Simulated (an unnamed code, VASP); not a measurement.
**One calculation of SnSe2, two programs**

Contents of POSCAR:

```
SnSe2
1.0
    3.8735452534      0.0000000000      0.0000000000
   -1.9367726267      3.3545885921      0.0000000000
    0.0000000000      0.0000000000     30.0650267632
Sn Se
1 2
Direct
    0.0000000000      0.0000000000      0.2993511388
    0.3333333333      0.6666666667      0.3512948420
    0.6666666667      0.3333333333      0.2474074356
```

File INCAR.step1:

```
PREC = Accurate
ENCUT = 440
ISMEAR = -1
SIGMA = 0.02
LREAL = F
LASPH = T
NELM = 200
MAGMOM = 0 0 0 0 0 0 0 0 0
LSORBIT = T
GGA_COMPAT = F
LDIPOL = T
IDIPOL = 3
DIPOL = 0.5 0.5 0.299
NBANDS = 39
GGA = PE
ALGO = Normal
EDIFF = 1E-5
LWAVE = T
LCHARG = F
NELMDL = -8
```

File INCAR.step2:

```
PREC = Accurate
ENCUT = 440
EDIFF = 1E-6
ISMEAR = -1
SIGMA = 0.02
LREAL = F
LASPH = T
NELM = 200
ALGO = Normal
ISIF = 2
LWAVE = F
LCHARG = F
MAGMOM = 0 0 0 0 0 0 0 0 0
LORBIT = 11
LSORBIT = T
GGA_COMPAT = F
LORBMOM = T
LDIPOL = T
IDIPOL = 3
DIPOL = 0.5 0.5 0.299
METAGGA = R2SCAN
LMIXTAU = T
NBANDS = 39
ISTART = 1
```

File KPOINTS:

```
Automatic mesh
0
Gamma
  12 12 1
```

Input for the unnamed code:

```yaml
crystal:
  lattice:
    - [3.8735452534, 0.0, 0.0]
    - [-1.9367726267, 3.3545885921, 0.0]
    - [0.0, 0.0, 30.0650267632]
  atoms:
    - { symbol: Sn, position: [0.0, 0.0, 0.2993511388] }
    - { symbol: Se, position: [0.3333333333, 0.6666666667, 0.351294842] }
    - { symbol: Se, position: [0.6666666667, 0.3333333333, 0.2474074356] }
  periodic: [true, true, false]
kpoints:
  mp_grid: { grid: [12, 12, 1] }
  band_path:
    path:
      - [0.0, 0.0, 0.0]
      - [0.5, 0.0, 0.0]
      - [0.3333333333, 0.3333333333, 0.0]
      - [0.0, 0.140625, 0.0]
      - [0.0, 0.5, 0.0]
    npoints: 1
hamiltonian:
  xc: r2scan
scf:
  occupations: { method: fermi_dirac, width: 0.02 }
  n_extra_bands: 8
magnetization:
  noncollinear: true
  spin_orbit: true
output:
  forces: true
  stress: true
  eigenvalues: true
  write_density: true
  write_potential: true
  elf: true
  volumetric_format: npy
```

Change from the starting cell: hydrostatic strain +1.0%.

Alike in both runs: task single point; functional r2SCAN; k mesh 12 × 12 × 1; occupations fermi-dirac, width 0.02 eV; non-collinear spin, spin-orbit coupling.

|  | VASP | unnamed code |
| --- | --- | --- |
| version | VASP 6.6.1 | unnamed code |
| potentials or method | VASP PAW PBE potentials, release 64 (Sn_d, Se) | plane waves, PAW |
| plane-wave cutoff (eV) | 440 | 500 |
| valence electrons in the cell | 26 | 46 |

The unnamed code gave:

```
rms of the force components (eV/Å) : 0.001
```

Problem. Which values does VASP return?

Solution. rms of the force components (eV/Å): 0.006.

VASP's potentials were made for PBE, not for r2SCAN. Atom by atom the forces differ by 0.007 eV/Å (rms over components). VASP's potentials hold 26 valence electrons a cell and the unnamed code's 46, so a difference there can come from the potentials and not from the codes. The unnamed code's warnings: xc potential rough in thin density.

Cost of the runs:

|  | unnamed code | VASP |
| --- | --- | --- |
| wall time | 15 s | not given |
| run on | 2 threads | 1 core |
| processor | AMD EPYC 7R13 (Zen 3) | Intel Xeon 6975P-C (Granite Rapids) |
| GPUs | 1 NVIDIA H100 GPU | none |
| launch command | not recorded | `mpirun -np 1 vasp_ncl > vasp.out` |

Each time is that of a single run on a host shared with other jobs, which can slow it. A time includes anything else that the run computed. The unnamed code was a development build.
